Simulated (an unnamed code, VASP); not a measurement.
TiN: VASP beside the unnamed code

```
Ti N
1.0
     0.00000    2.13027    2.13027
     2.13027    0.00000    2.13027
     2.13027    2.13027    0.00000
Ti N
1 1
Direct
  0.50000 0.50000 0.50000
  0.00000 0.00000 0.00000
```

Alike in both runs: task single point; functional r2SCAN; k mesh 14 × 14 × 14; occupations gaussian, width 0.05 eV; collinear spin.

|  | VASP | unnamed code |
| --- | --- | --- |
| version | VASP 6.6.1 | unnamed code |
| potentials or method | VASP PAW PBE potentials, release 64 (Ti_sv, N) | scalar-relativistic, plane waves, PAW |
| plane-wave cutoff (eV) | 520 | 500 |
| valence electrons in the cell | 17 | 17 |

|  | VASP | unnamed code | unnamed code less VASP |
| --- | --- | --- | --- |
| gap on the k mesh at the Fermi level (eV) | none | none | - |
| pressure (GPa) | -4.2 | -5.6 | -1.44 |
| net moment per atom (μB) | 0.00 | 0.00 | 0.000 |

VASP's potentials were made for PBE, not for r2SCAN. A gap of «none» marks a metal or a gap that the smearing closes. With one functional, cell and mesh, what is left measures potentials, basis and numerics. The unnamed code's warnings: seeded moment not kept, stability check not made.

Time and hardware:

- unnamed code: 8.1 s of wall time on 2 threads of an Arm Neoverse V1, started by `dft run input.yaml --threads 2 --pin off --max-ram 2662MiB --backend cpu --events-out ev --progress --plain --runs-dir out`.

Each time is that of a single run on a shared host, so it is rough. A time includes anything else that the run computed. The unnamed code was a development build. These times show the scale of the cost.
